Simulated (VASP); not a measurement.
Si2Mo5, 14 atoms in the cell. Symmetry: I4/mcm, No. 140, tetragonal system. Conventional cell: a = 9.476 Å, b = 9.476 Å, c = 4.849 Å, α = 90.00°, β = 90.00°, γ = 90.00°. Si (site symmetry m2m) has 10 Mo at 2.48 to 2.79 Å and 2 Si at 3.28 Å within 3.3 Å. Mo (site symmetry -42m) has 10 Mo at 2.42 to 3.02 Å and 4 Si at 2.55 Å within 3.2 Å. Mo (site symmetry m) has 4 Si at 2.48 to 2.79 Å and 9 Mo at 2.76 to 3.10 Å within 3.3 Å. 

* Program: VASP 6.6.1
* Task: single point
* Functional: PBE
* Potentials or basis: VASP PAW PBE potentials, release 64 (Si, Mo_sv)
* Cutoff: 520 eV
* k mesh: 4 × 4 × 4
* Occupations: gaussian, width 0.2 eV
* Spin: no spin polarisation
* Dipole correction: no
* Further INCAR settings: ALGO = Fast; EDIFF = 1e-06; NBANDS = 91

Potentials or basis: VASP PAW PBE potentials, release 64 (Si, Mo_sv).

Launch:

```console
$ cat potpaw_PBE.64/Si/POTCAR potpaw_PBE.64/Mo_sv/POTCAR > POTCAR
$ mpirun -np 1 vasp_std > vasp.out
```

Hardware: 1 thread of AMD EPYC 9R45 96-Core Processor (Zen 5) (shared host).

**Question.** Estimate the wall time of this run.

**Answer.** Wall time 4.8 min on 1 thread of AMD EPYC 9R45 96-Core Processor (Zen 5) (shared host), peak memory 0.46 GiB. Counts: scf iterations 20, k points 13.
